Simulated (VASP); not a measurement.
Wanted: the native input for a VASP 6.6.1 run.

* Task: single point
* Functional: PBE
* Potentials or basis: VASP PAW PBE potentials, release 64 (Ga_d, N)
* Cutoff: 520 eV
* k mesh: 12 × 12 × 6
* Occupations: gaussian, width 0.05 eV
* Spin: no spin polarisation
* Dipole correction: no
* Further INCAR settings: ALGO = Normal; EDIFF = 1e-07; NBANDS = 26

The structure of GaN lies in POSCAR:

```
GaN
1.0
    3.1799996605      0.0000000000      0.0000000000
   -1.5899998303      2.7539604900      0.0000000000
    0.0000000000      0.0000000000      5.1660000000
Ga N
2 2
Direct
    0.3333333333      0.6666666667      0.0464576074
    0.6666666667      0.3333333333      0.5000000000
    0.3333333333      0.6666666667      0.3750000000
    0.6666666667      0.3333333333      0.8750000000
```

This cell differs from its parent crystal: atom 1 (Ga) moved +0.240 Å towards its neighbour atom 3 (N) at 1.937 Å.

The input as run:

INCAR

```
SYSTEM = GaN
ALGO = Normal
EDIFF = 1E-7
ENCUT = 520
GGA = PE
ISIF = 2
ISMEAR = 0
LASPH = .True.
LCHARG = .True.
LELF = .True.
LREAL = .False.
LVHAR = .True.
LWAVE = .False.
NBANDS = 26
NELM = 80
PREC = Accurate
SIGMA = 0.05
```

KPOINTS

```
k-points
0
Gamma
  12 12 6
  0 0 0
```

Potentials or basis: VASP PAW PBE potentials, release 64 (Ga_d, N).

Launch:

```bash
$ cat potpaw_PBE.64/Ga_d/POTCAR potpaw_PBE.64/N/POTCAR > POTCAR
$ mpirun -np 1 vasp_std > vasp.out
```

Results of the run:

```json
{
 "Pressure": "12.8 GPa",
 "Largest force": "8.048 eV/Å",
 "Band gap on the k mesh": "1.20 eV, direct"
}
```

Caveat: the cell differs from its parent crystal (atom 1 (Ga) moved +0.240 Å towards its neighbour atom 3 (N) at 1.937 Å); forces of over 1 eV/Å act on the atoms, so gaps and moduli don't describe the material at rest.

Wall time 3.9 min on 1 thread of AMD EPYC 7R13, with other jobs on the host, peak memory 0.2 GiB.
